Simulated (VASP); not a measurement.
Here is a VASP 6.6.1 calculation.

The input INCAR:

```
PREC = Accurate ; ENCUT = 520
EDIFF = 1E-6 ; ISMEAR = -1
SIGMA = 0.06122561905347299 ; LREAL = False
LASPH = True ; NELM = 60
ALGO = Normal ; ISIF = 2
LWAVE = False ; LCHARG = False
GGA = PE ; NBANDS = 10
```

KPOINTS

```
Automatic mesh
0
Gamma
  56 56 56
```

POSCAR

```
F
1.0
   -1.3609048189      1.3609048189      1.3609048189
    1.3609048189     -1.3609048189      1.3609048189
    1.3609048189      1.3609048189     -1.3609048189
F
1
Direct
    0.0000000000      0.0000000000      0.0000000000
```

Potentials or basis: VASP PAW PBE potentials, release 64 (F).

Command:

```bash
$ cat potpaw_PBE.64/F/POTCAR > POTCAR
$ mpirun -np 1 vasp_std > vasp.out
```

(1) Estimate the pressure.

(2) Predict the band gap on the k mesh.

Results:

(1) -0.6 GPa.

(2) zero (an odd number of electrons rules out a gap without spin polarisation).

Caveat: the nearest neighbours stand farther apart than a usual bond; an odd number of electrons without spin polarisation forces a metal; a magnetic or distorted state may lie lower.

Run time: the PBE single point behind this took 1.9 min of wall time on one MPI rank of Intel Xeon 6975P-C (Granite Rapids). The host was shared, so the time is rough.
